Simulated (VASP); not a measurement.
AgBr:

```
CELL_PARAMETERS angstrom
0.00000 2.88916 2.88916
2.88916 0.00000 2.88916
2.88916 2.88916 0.00000
ATOMIC_POSITIONS crystal
Ag 0.00000 0.00000 0.00000
Br 0.50000 0.50000 0.50000
```

Base run:

```yaml
Program: VASP 6.6.1
Functional: LDA
Potentials_or_basis: VASP PAW LDA potentials, release 64 (Ag, Br)
Cutoff: 500 eV
k_mesh: 8 × 8 × 8
Occupations: fermi-dirac, width 0.05 eV
Spin: no spin polarisation
```

Its results: band gap on the k mesh 0.41 eV (least direct gap 2.27 eV); pressure -4.9 GPa.

Task: The run is repeated on the same cell with these changes: functional from LDA to r2SCAN; potentials or basis from VASP PAW LDA potentials, release 64 (Ag, Br) to VASP PAW PBE potentials, release 64 (Ag, Br); cutoff from 500 eV to 550 eV. What comes out?

Result: Band gap on the k mesh 1.25 eV (least direct gap 3.20 eV); pressure 0.1 GPa.

Caveats: the cell stands under tension (at least some runs); semilocal functionals underestimate gaps, and a narrow one can read as zero (at least some runs); the PAW data sets were made with another functional, which shifts forces and pressure a little (at least some runs).

A k mesh can miss the band edges.

Wall-clock times with 2 atoms in the input: LDA single point, 24 s; r2SCAN single point, 2.4 min. They ran on one MPI rank of AMD EPYC 7R43 (Zen 3). Launch command: `mpirun -np 1 vasp_std > vasp.out`. This isn't a like-for-like benchmark. The hosts were shared with other jobs, which can slow a run.
